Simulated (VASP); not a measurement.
# TiO2 (P4_2/mnm) in VASP: single point with PBE+U

Aim: the single point of TiO2 with PBE+U.

All numbers are computed with VASP 6.6.1; they aren't measurements. Logs are shortened: lines on timing, memory, paths and dates and some standing lists are left out, and cuts for length are marked.

## (1) The cell of the first run

Symmetry: P4_2/mnm, No. 136, tetragonal system. Conventional cell: a = 4.603 Å, b = 4.603 Å, c = 2.966 Å, α = 90.00°, β = 90.00°, γ = 90.00°. Within 2.6 Å of Ti (site symmetry mmm) lie 6 O at 1.95 to 1.98 Å. O (site symmetry m2m) has 3 Ti at 1.95 to 1.98 Å and 1 O at 2.55 Å within 2.6 Å.

## (2) Single point, PBE+U, collinear spin

The input, INCAR:

```
  PREC = Accurate
  ENCUT = 1340
  EDIFF = 1E-6
  ISMEAR = -1
  SIGMA = 0.05
  LREAL = F
  LASPH = T
  NELM = 200
  ALGO = Normal
  ISIF = 2
  LWAVE = F
  LCHARG = F
  ISPIN = 2
  MAGMOM = 1 1 0 0 0 0
  LORBIT = 11
  LMAXMIX = 4
  LDAU = T
  LDAUTYPE = 2
  LDAUL = 2 -1
  LDAUU = 6.3 0
  LDAUJ = 0 0
  LDAUPRINT = 1
  GGA = PE
  NBANDS = 37
  GGA_COMPAT = F
```

The input, KPOINTS:

```
regular mesh
0
Gamma
  5 5 7
```

The input, POSCAR:

```
TiO2
1.0
    4.6030000000      0.0000000000      0.0000000000
    0.0000000000      4.6030000000      0.0000000000
    0.0000000000      0.0000000000      2.9660000000
Ti O
2 4
Direct
    0.0000000000      0.0000000000      0.0000000000
    0.5000000000      0.5000000000      0.5000000000
    0.3045000000      0.3045000000      0.0000000000
    0.1955000000      0.8045000000      0.5000000000
    0.6955000000      0.6955000000      0.0000000000
    0.8045000000      0.1955000000      0.5000000000
```

Potentials or basis: VASP PAW PBE potentials, release 64 (Ti_sv, O_h).

Command:

```console
$ cat potpaw_PBE.64/Ti_sv/POTCAR potpaw_PBE.64/O_h/POTCAR > POTCAR
$ mpirun -np 1 vasp_std > vasp.out
```

OUTCAR:

```text
PREC = Accurate
   ENCUT = 1340
   EDIFF = 1E-6
   ISMEAR = -1
   LREAL = F
   LASPH = T
   NELM = 200
   ISIF = 2
   ISPIN = 2
   LORBIT = 11
   GGA = PE

 ion  position               nearest neighbor table
   1  0.000  0.000  0.000-   4 1.95   6 1.95   4 1.95   6 1.95   5 1.98   3 1.98
   2  0.500  0.500  0.500-   3 1.95   5 1.95   3 1.95   5 1.95   4 1.98   6 1.98
   3  0.304  0.304  0.000-   2 1.95   2 1.95   1 1.98
   4  0.196  0.804  0.500-   1 1.95   1 1.95   2 1.98
   5  0.696  0.696  0.000-   2 1.95   2 1.95   1 1.98
   6  0.804  0.196  0.500-   1 1.95   1 1.95   2 1.98

  LATTYP: Found a simple tetragonal cell.
 ALAT       =     4.6030000000
 C/A-ratio  =     0.6443623724

  Lattice vectors:

 A1 = (   4.6030000000,   0.0000000000,   0.0000000000)
 A2 = (   0.0000000000,   4.6030000000,   0.0000000000)
 A3 = (   0.0000000000,   0.0000000000,   2.9660000000)

Analysis of symmetry for initial positions (statically):
=====================================================================
 Subroutine PRICEL returns:
 Original cell was already a primitive cell.

 Routine SETGRP: Setting up the symmetry group for a
 simple tetragonal supercell.

 Subroutine GETGRP returns: Found 16 space group operations
 (whereof  8 operations were pure point group operations)
 out of a pool of 16 trial point group operations.

The static configuration has the point symmetry D_2h.
 The point group associated with its full space group is D_4h.

Analysis of symmetry for dynamics (positions and initial velocities):
=====================================================================
 Subroutine PRICEL returns:
 Original cell was already a primitive cell.

 Routine SETGRP: Setting up the symmetry group for a
 simple tetragonal supercell.

 Subroutine GETGRP returns: Found 16 space group operations
 (whereof  8 operations were pure point group operations)
 out of a pool of 16 trial point group operations.

The dynamic configuration has the point symmetry D_2h.
 The point group associated with its full space group is D_4h.

Analysis of structural, dynamic, and magnetic symmetry:
=====================================================================
 Subroutine PRICEL returns:
 Original cell was already a primitive cell.

 Routine SETGRP: Setting up the symmetry group for a
 simple tetragonal supercell.

[... 220 lines left out ...]
  o =  0.2682  v =  0.0000  0.7071 -0.0000  0.7071  0.0000  0.0000  0.0000  0.0000  0.0000  0.0000      0.0000  0.0000  0.0000  0.0000  0.0000  0.0000  0.0000  0.0000  0.0000  0.0000

 number of electron      48.0000005 magnetization       0.0000191

 Free energy of the ion-electron system (eV)
  ---------------------------------------------------
  ext. energy  EPLUGINS =         0.00000000
  ---------------------------------------------------
  free energy    TOTEN  =       -45.54529977 eV

  energy without entropy =      -45.54529977  energy(sigma->0) =      -45.54529977

 E-fermi :   6.9250     XC(G=0): -11.4022

 val. band max:        5.7480619683   @ k =   0.0000   0.0000   0.0000
 cond. band min:       8.4388919638   @ k =   0.4000   0.4000   0.0000
 fundamental gap:      2.6908299955
 Fermi energy:         6.9250394717

 spin component 1

 k-point     1 :       0.0000    0.0000    0.0000
  band No.  band energies     occupation
      1     -52.8373      1.00000
      2     -52.8225      1.00000
      3     -29.0515      1.00000
      4     -29.0515      1.00000
      5     -28.9158      1.00000
      6     -28.9158      1.00000
[... 925 lines left out ...]
     35      17.1021      0.00000
     36      17.4162      0.00000
 Fermi energy:         6.9250394717

 spin component 2

 k-point     1 :       0.0000    0.0000    0.0000
  band No.  band energies     occupation
      1     -52.8372      1.00000
      2     -52.8225      1.00000
      3     -29.0515      1.00000
      4     -29.0515      1.00000
      5     -28.9158      1.00000
      6     -28.9158      1.00000
[... 925 lines left out ...]
     35      17.1020      0.00000
     36      17.4161      0.00000
 [bands above 36 left out]

------------------------ aborting loop because EDIFF is reached ----------------------------------------

  FORCE on cell =-STRESS in cart. coord.  units (eV):
  Direction    XX          YY          ZZ          XY          YZ          ZX
  --------------------------------------------------------------------------------------
  -------------------------------------------------------------------------------------
  Total        5.2271639      5.2271639      7.8121346      0.0000000      0.0000000      0.0000000
  in kB      133.2673010    133.2673010    199.1715048      0.0000000      0.0000000      0.0000000
  external PRESSURE =     155.2353690 kB  Pullay stress =       0.0000000 kB

 VOLUME and BASIS-vectors are now :
 -----------------------------------------------------------------------------
  energy-cutoff  :     1340.00
  volume of cell :       62.84
      direct lattice vectors                 reciprocal lattice vectors
     4.603000000  0.000000000  0.000000000     0.217249620  0.000000000  0.000000000
     0.000000000  4.603000000  0.000000000     0.000000000  0.217249620  0.000000000
     0.000000000  0.000000000  2.966000000     0.000000000  0.000000000  0.337154417

 POSITION                                       TOTAL-FORCE (eV/Angst)
 -----------------------------------------------------------------------------------
      0.00000      0.00000      0.00000         0.000000      0.000000      0.000000
      2.30150      2.30150      1.48300         0.000000      0.000000      0.000000
      1.40161      1.40161      0.00000        -0.141115     -0.141115     -0.000000
      0.89989      3.70311      1.48300         0.141115     -0.141115      0.000000
      3.20139      3.20139      0.00000         0.141115      0.141115      0.000000
      3.70311      0.89989      1.48300        -0.141115      0.141115      0.000000
 -----------------------------------------------------------------------------------
    total drift:                                0.000000      0.000000      0.000000

  FREE ENERGIE OF THE ION-ELECTRON SYSTEM (eV)
  ---------------------------------------------------
  free  energy   TOTEN  =       -45.5452997750 eV

  energy  without entropy=      -45.5452997750  energy(sigma->0) =      -45.54529977

 total charge

# of ion       s       p       d       tot
------------------------------------------
    1        2.238   6.325   1.485  10.048
    2        2.238   6.325   1.485  10.048
    3        1.039   2.373   0.000   3.412
    4        1.039   2.373   0.000   3.412
    5        1.039   2.373   0.000   3.412
    6        1.039   2.373   0.000   3.412
--------------------------------------------------
tot          8.633  22.142   2.969  33.745

 magnetization (x)

# of ion       s       p       d       tot
------------------------------------------
    1       -0.000  -0.000   0.000   0.000
    2       -0.000  -0.000   0.000   0.000
    3        0.000   0.000   0.000   0.000
    4        0.000   0.000   0.000   0.000
    5        0.000   0.000   0.000   0.000
    6        0.000   0.000   0.000   0.000
--------------------------------------------------
tot         -0.000   0.000   0.000   0.000
```

OSZICAR:

```text
N       E                     dE             d eps       ncg     rms          rms(c)
DAV:   1     0.951903691195E+03    0.95190E+03   -0.41952E+04  3552   0.300E+03
DAV:   2     0.145395796381E+03   -0.80651E+03   -0.74597E+03  3565   0.700E+02
DAV:   3    -0.472915685939E+02   -0.19269E+03   -0.17479E+03  5104   0.254E+02
DAV:   4    -0.645900577912E+02   -0.17298E+02   -0.17168E+02  4916   0.748E+01
DAV:   5    -0.653154771799E+02   -0.72542E+00   -0.72438E+00  5186   0.145E+01    0.330E+01
DAV:   6    -0.450557800929E+02    0.20260E+02   -0.50683E+01  5169   0.816E+01    0.927E+00
DAV:   7    -0.455397552084E+02   -0.48398E+00   -0.74104E+00  3773   0.178E+01    0.763E+00
DAV:   8    -0.454705605515E+02    0.69195E-01   -0.82127E-01  4748   0.771E+00    0.296E+00
DAV:   9    -0.455974160724E+02   -0.12686E+00   -0.41049E-01  4500   0.483E+00    0.246E+00
DAV:  10    -0.455435632523E+02    0.53853E-01   -0.12319E-01  4394   0.329E+00    0.873E-01
DAV:  11    -0.455465539095E+02   -0.29907E-02   -0.49231E-02  4766   0.180E+00    0.331E-01
DAV:  12    -0.455453042680E+02    0.12496E-02   -0.57727E-03  4087   0.490E-01    0.160E-01
DAV:  13    -0.455453757976E+02   -0.71530E-04   -0.10855E-03  4182   0.405E-01    0.904E-02
DAV:  14    -0.455452968373E+02    0.78960E-04   -0.30059E-04  4206   0.188E-01    0.141E-02
DAV:  15    -0.455452987915E+02   -0.19542E-05   -0.16775E-05  4913   0.339E-02    0.664E-03
DAV:  16    -0.455452997750E+02   -0.98354E-06   -0.88853E-07  2858   0.117E-02
   1 F= -.45545300E+02 E0= -.45545300E+02  d E =-.112965E-11  mag=     0.0000
```

Run time: 4.3 min. Hardware: 1 thread of Intel Xeon Platinum 8488C (Sapphire Rapids), shared host; peak memory 0.61 GiB.

What came out:

```yaml
Free_energy: -45.5453 eV
Pressure: 15.5 GPa
Largest_force: 0.200 eV/Å
Band_gap_on_the_k_mesh: 2.69 eV (least direct gap 2.71 eV)
Net_moment: 0.00 μB per cell
Valence_electrons_inside_the_program's_atomic_spheres: Ti 10.05; O 3.41
```

Forces in eV/Å, atoms in the order of the input:
```
Ti   0.000  0.000  0.000
Ti   0.000  0.000  0.000
O   -0.141 -0.141  0.000
O    0.141 -0.141  0.000
O    0.141  0.141  0.000
O   -0.141  0.141  0.000
```

Eigenvalues of the final occupation matrices:
```
    site  spin  trace               eigenvalues
site 1 d     1   0.76  0.07 0.09 0.09 0.24 0.27
site 1 d     2   0.76  0.07 0.09 0.09 0.24 0.27
site 2 d     1   0.76  0.07 0.09 0.09 0.24 0.27
site 2 d     2   0.76  0.07 0.09 0.09 0.24 0.27
```

Caveat: the stress differs along the axes, from 13 to 20 GPa. A k mesh can miss the band edges.
